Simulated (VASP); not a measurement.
# Ba2Mo (P6/mmm) in VASP: relaxation of cell and atoms with PBE

Aim: the relaxation of cell and atoms of Ba2Mo with PBE.

All numbers are computed with VASP 6.6.1; they aren't measurements. Logs are shortened: lines on timing, memory, paths and dates and some standing lists are left out, and cuts for length are marked.

## Step 1: The cell of the first run

The structure is hexagonal, space group P6/mmm (No. 191). Conventional cell: a = 5.836 Å, b = 5.836 Å, c = 3.106 Å, α = 90.00°, β = 90.00°, γ = 120.00°. Within 4.1 Å of Ba (site symmetry -6m2) lie 5 Ba at 3.11 to 3.37 Å and 6 Mo at 3.71 Å. Mo (site symmetry 6/mmm) has 2 Mo at 3.11 Å and 12 Ba at 3.71 Å within 4.1 Å.

## Step 2: Relaxation of cell and atoms, PBE

Contents of INCAR:

```
  ALGO = Normal
  EDIFF = 1E-7
  EDIFFG = -0.01
  ENCUT = 500
  GGA = PE
  GGA_COMPAT = False
  IBRION = 2
  ISIF = 3
  ISMEAR = 0
  LASPH = True
  LCHARG = False
  LREAL = False
  LWAVE = False
  NELM = 120
  NELMIN = 4
  NSW = 100
  PREC = Accurate
  SIGMA = 0.1
```

Contents of KPOINTS:

```
k-points
0
Gamma
  12 12 14
```

Contents of POSCAR:

```
Ba2Mo
1.0
    5.8355005337      0.0000000000      0.0000000000
   -2.9177502668      5.0536917060      0.0000000000
    0.0000000000      0.0000000000      3.1055844869
Ba Mo
2 1
Direct
    0.3333333333      0.6666666667      0.5000000000
    0.6666666667      0.3333333333      0.5000000000
    0.0000000000      0.0000000000      0.0000000000
```

Potentials or basis: VASP PAW PBE potentials, release 64 (Ba_sv, Mo_sv).

The run is started by

```console
cat potpaw_PBE.64/Ba_sv/POTCAR potpaw_PBE.64/Mo_sv/POTCAR > POTCAR
mpirun -np 1 vasp_std > vasp.out
```

OUTCAR:

```text
EDIFF = 1E-7
   EDIFFG = -0.01
   ENCUT = 500
   GGA = PE
   IBRION = 2
   ISIF = 3
   ISMEAR = 0
   LASPH = True
   LREAL = False
   NELM = 120
   NELMIN = 4
   NSW = 100
   PREC = Accurate

 ion  position               nearest neighbor table
   1  0.333  0.667  0.500-   2 3.37   2 3.37   2 3.37   3 3.71   3 3.71   3 3.71   3 3.71   3 3.71
                             3 3.71   2 4.58   2 4.58   2 4.58   2 4.58   2 4.58   2 4.58
   2  0.667  0.333  0.500-   1 3.37   1 3.37   1 3.37   3 3.71   3 3.71   3 3.71   3 3.71   3 3.71
                             3 3.71   1 4.58   1 4.58   1 4.58   1 4.58   1 4.58   1 4.58
   3  0.000  0.000  0.000-   1 3.71   2 3.71   1 3.71   2 3.71   1 3.71   1 3.71   2 3.71   2 3.71
                             2 3.71   2 3.71   1 3.71   1 3.71

  LATTYP: Found a hexagonal cell.
 ALAT       =     5.8355005337
 C/A-ratio  =     0.5321881934

  Lattice vectors:

 A1 = (   5.8355005337,   0.0000000000,   0.0000000000)
 A2 = (  -2.9177502668,   5.0536917060,   0.0000000000)
 A3 = (   0.0000000000,   0.0000000000,   3.1055844869)

Analysis of symmetry for initial positions (statically):
=====================================================================
 Subroutine PRICEL returns:
 Original cell was already a primitive cell.

 Routine SETGRP: Setting up the symmetry group for a
 hexagonal supercell.

 Subroutine GETGRP returns: Found 24 space group operations
 (whereof 24 operations were pure point group operations)
 out of a pool of 24 trial point group operations.

The static configuration has the point symmetry D_6h.

Analysis of symmetry for dynamics (positions and initial velocities):
=====================================================================
 Subroutine PRICEL returns:
 Original cell was already a primitive cell.

 Routine SETGRP: Setting up the symmetry group for a
 hexagonal supercell.

 Subroutine GETGRP returns: Found 24 space group operations
 (whereof 24 operations were pure point group operations)
 out of a pool of 24 trial point group operations.

The dynamic configuration has the point symmetry D_6h.

 Subroutine INISYM returns: Found 24 space group operations
 (whereof 24 operations are pure point group operations),
 and found     1 'primitive' translations

----------------------------------------------------------------------------------------

                                     Primitive cell

  volume of cell :      91.5862

  direct lattice vectors                    reciprocal lattice vectors
     5.835500534  0.000000000  0.000000000     0.171364906  0.098937575  0.000000000
    -2.917750267  5.053691706  0.000000000     0.000000000  0.197875149  0.000000000
     0.000000000  0.000000000  3.105584487     0.000000000  0.000000000  0.322000578

  length of vectors
     5.835500534  5.835500534  3.105584487     0.197875149  0.197875149  0.322000578

  position of ions in fractional coordinates (direct lattice)
     0.333333333  0.666666667  0.500000000
     0.666666667  0.333333333  0.500000000
     0.000000000  0.000000000  0.000000000

  ion indices of the primitive-cell ions
   primitive index   ion index
                 1           1
                 2           2
                 3           3

----------------------------------------------------------------------------------------

 KPOINTS: k-points

Automatic generation of k-mesh.
 Grid dimensions read from file:
 generate k-points for:   12   12   14

 Generating k-lattice:

  Cartesian coordinates                     Fractional coordinates (reciprocal lattice)
     0.014280409  0.008244798  0.000000000     0.083333333 -0.000000000  0.000000000
     0.000000000  0.016489596  0.000000000     0.000000000  0.083333333  0.000000000
     0.000000000  0.000000000  0.023000041     0.000000000  0.000000000  0.071428571

  Length of vectors
     0.016489596  0.016489596  0.023000041

  Shift w.r.t. Gamma in fractional coordinates (k-lattice)
     0.000000000  0.000000000  0.000000000

 Subroutine IBZKPT returns following result:
 ===========================================

 Found    152 irreducible k-points:

 Following reciprocal coordinates:
            Coordinates               Weight
  0.000000  0.000000  0.000000      1.000000
  0.083333  0.000000  0.000000      6.000000
  0.166667  0.000000  0.000000      6.000000
  0.250000  0.000000  0.000000      6.000000
  0.333333  0.000000  0.000000      6.000000
  0.416667  0.000000  0.000000      6.000000
[... 16 lines left out ...]
  0.250000  0.000000  0.071429     12.000000
  0.333333  0.000000  0.071429     12.000000
 [... further k-points ...]
   k-points           NKPTS =    152   k-points in BZ     NKDIM =    152   number of bands    NBANDS=     21
   number of dos      NEDOS =    301   number of ions     NIONS =      3
   total plane-waves  NPLWV =  55296
   dimension x,y,z NGX =    48 NGY =   48 NGZ =   24
   dimension x,y,z NGXF=    96 NGYF=   96 NGZF=   48
   ions per type =               2   1
   NGX,Y,Z   is equivalent  to a cutoff of  13.67, 13.67, 12.85 a.u.
   NGXF,Y,Z  is equivalent  to a cutoff of  27.35, 27.35, 25.70 a.u.
 SYSTEM =  unknown system
   PREC   = accura    normal or accurate (medium, high low for compatibility)
   ISTART =      0    job   : 0-new  1-cont  2-samecut
   ICHARG =      2    charge: 1-file 2-atom 10-const
   ISPIN  =      1    spin polarized calculation?
   LNONCOLLINEAR =      F non collinear calculations
   LSORBIT =      F    spin-orbit coupling
   LASPH  =      T    aspherical Exc in radial PAW
   ENCUT  =  500.0 eV  36.75 Ry    6.06 a.u.  10.64 10.64  5.66*2*pi/ulx,y,z
   NELM   =    120;   NELMIN=  4; NELMDL= -5     # of ELM steps
   EDIFF  = 0.1E-06   stopping-criterion for ELM
   LREAL  =      F    real-space projection
   EDIFFG = -.1E-01   stopping-criterion for IOM
   NSW    =    100    number of steps for IOM
   IBRION =      2    ionic relax: 0-MD 1-quasi-New 2-CG
   NFREE  =      1    steps in history (QN), initial steepest desc. (CG)
   ISIF   =      3    stress and relaxation
   ISYM   =      2    0-nonsym 1-usesym 2-fastsym
   POTIM  = 0.5000    time-step for ionic-motion
   TEBEG  =    0.0;   TEEND  =   0.0 temperature during run
   PSTRESS=    0.0 pullay stress
   NELECT =      34.0000    total number of electrons
   NUPDOWN=      -1.0000    fix difference up-down
   EMIN   =  10.00;   EMAX   =-10.00  energy-range for DOS
   EFERMI =   0.00;   METHOD = LEGACY
   ISMEAR =     0;   SIGMA  =   0.10  broadening in eV -4-tet -1-fermi 0-gaus
   EFERMI_NEDOS =   21; number of points for ismear=-14 and -15
   IALGO  =     38    algorithm
   IMIX   =      4    mixing-type and parameters
     AMIX     =   0.40;   BMIX     =  1.00
     AMIX_MAG =   1.60;   BMIX_MAG =  1.00
  volume/ion in A,a.u.               =      30.53       206.02
  Fermi-wavevector in a.u.,A,eV,Ry     =   1.176588  2.223429 18.835351  1.384359
  Thomas-Fermi vector in A             =   2.312949
   LORBIT       =      0    0 simple, 1 ext, 2 COOP (PROOUT), +10 PAW based schemes
   GGA     = PE    functional components
   LHFCALC =     F    Hartree Fock is set to
   AEXX    =    0.0000 exact exchange contribution
   IVDW    =     0    specifies the selected vdW correction
   LEPSILON=     F    determine dielectric tensor
   LRPA    =     F    only Hartree local field effects (RPA)
 conjugate gradient relaxation of ions
 non-spin polarized calculation
 Gauss-broadening in eV      SIGMA  =   0.10
  energy-cutoff  :      500.00
  volume of cell :       91.59
 maximum number of plane-waves:      2376
 NGX is ok and might be reduce to    48
   NGX = 21   NGY = 21   NGZ = 11

--------------------------------------- Ionic step        1  -------------------------------------------

 number of electron      33.9999998 magnetization

 Free energy of the ion-electron system (eV)
  ---------------------------------------------------
  ext. energy  EPLUGINS =         0.00000000
  ---------------------------------------------------
  free energy    TOTEN  =       -10.85607031 eV

  energy without entropy =      -10.82963897  energy(sigma->0) =      -10.84285464

 E-fermi :   4.7800     XC(G=0): -10.0535

 val. band max:        4.7795074437   @ k =   0.3333   0.3333   0.2143
 cond. band min:       4.7811700617   @ k =   0.2500   0.0000   0.1429
 fundamental gap:      0.0016626180
 Fermi energy:         4.7799657277

 k-point     1 :       0.0000    0.0000    0.0000
  band No.  band energies     occupation
      1     -55.6241      2.00000
      2     -29.6843      2.00000
      3     -29.6843      2.00000
      4     -29.5337      2.00000
      5     -23.8585      2.00000
      6     -23.3839      2.00000
[... 13 lines left out ...]
     20       6.1768      0.00000
     21       6.2143      0.00000
[... 648 lines left out ...]
 POSITION                                       TOTAL-FORCE (eV/Angst)
 -----------------------------------------------------------------------------------
     -0.00000      3.40933      1.58637        -0.000000     -0.000000      0.000000
      2.95257      1.70466      1.58637         0.000000      0.000000     -0.000000
      0.00000     -0.00000      3.17274         0.000000     -0.000000      0.000000
 -----------------------------------------------------------------------------------
    total drift:                               -0.000000      0.000000     -0.000000

  FREE ENERGIE OF THE ION-ELECTRON SYSTEM (eV)
  ---------------------------------------------------
  free  energy   TOTEN  =       -10.8786038948 eV

  energy  without entropy=      -10.8511825221  energy(sigma->0) =      -10.86489321

--------------------------------------- Ionic step        4  -------------------------------------------

 number of electron      34.0000003 magnetization

 Free energy of the ion-electron system (eV)
  ---------------------------------------------------
  ext. energy  EPLUGINS =         0.00000000
  ---------------------------------------------------
  free energy    TOTEN  =       -10.87878430 eV

  energy without entropy =      -10.85132540  energy(sigma->0) =      -10.86505485

 E-fermi :   4.4837     XC(G=0):  -9.8593

 val. band max:        4.4804690619   @ k =   0.2500   0.0000   0.2857
 cond. band min:       4.4846447571   @ k =   0.2500   0.1667   0.2143
 fundamental gap:      0.0041756952
 Fermi energy:         4.4837422998

 k-point     1 :       0.0000    0.0000    0.0000
  band No.  band energies     occupation
      1     -55.9560      2.00000
      2     -30.0072      2.00000
      3     -30.0072      2.00000
      4     -29.8989      2.00000
      5     -24.0980      2.00000
      6     -23.6701      2.00000
[... 13 lines left out ...]
     20       5.7888      0.00000
     21       5.7982      0.00000
[... 574 lines left out ...]
 POSITION                                       TOTAL-FORCE (eV/Angst)
 -----------------------------------------------------------------------------------
     -0.00000      3.40552      1.58866         0.000000     -0.000000     -0.000000
      2.94927      1.70276      1.58866        -0.000000      0.000000      0.000000
      2.94927      5.10828     -0.00000        -0.000000     -0.000000     -0.000000
 -----------------------------------------------------------------------------------
    total drift:                                0.000000      0.000000      0.000000

  FREE ENERGIE OF THE ION-ELECTRON SYSTEM (eV)
  ---------------------------------------------------
  free  energy   TOTEN  =       -10.8787842979 eV

  energy  without entropy=      -10.8513253964  energy(sigma->0) =      -10.86505485

 reached required accuracy - stopping structural energy minimisation
```

Run time: 19 min. Hardware: 1 thread of Intel Xeon 8259CL, shared host; peak memory 0.45 GiB.

Results:

```
Free energy                           : -10.8788 eV
Relaxed volume                        : 31.91 Å³/atom
Relaxed cell                          : a = 5.899 Å, b = 5.899 Å, c = 3.177 Å, α = 90.00°, β = 90.00°, γ = 120.00°
Space group after relaxing (to 0.1 Å) : P6/mmm (No. 191)
Energy gained by relaxing             : 7.6 meV/atom
Ionic steps                           : 4
Pressure after relaxing               : 0.0 GPa
Band gap on the k mesh                : zero (bands 17 and 18 overlap by 0.92 eV)
```

Step by step:
```tsv
step	energy change (eV)	largest force (eV/Å)	pressure (GPa)	volume (Å³)
1	0.0000	0.0000	1.64	91.59
2	-0.0225	0.0000	-0.03	95.80
3	-0.0225	0.0000	-0.04	95.81
4	-0.0227	0.0000	-0.01	95.74
```

Final structure:
```
Ba Mo
1.0
     5.89854    0.00000    0.00000
    -2.94927    5.10828    0.00000
     0.00000    0.00000    3.17732
Ba Mo
2 1
Direct
  0.33333 0.66667 0.50000
  0.66667 0.33333 0.50000
  0.00000 0.00000 0.00000
```

Caveat: spin-orbit coupling is left out, which moves the levels of the heavy elements.
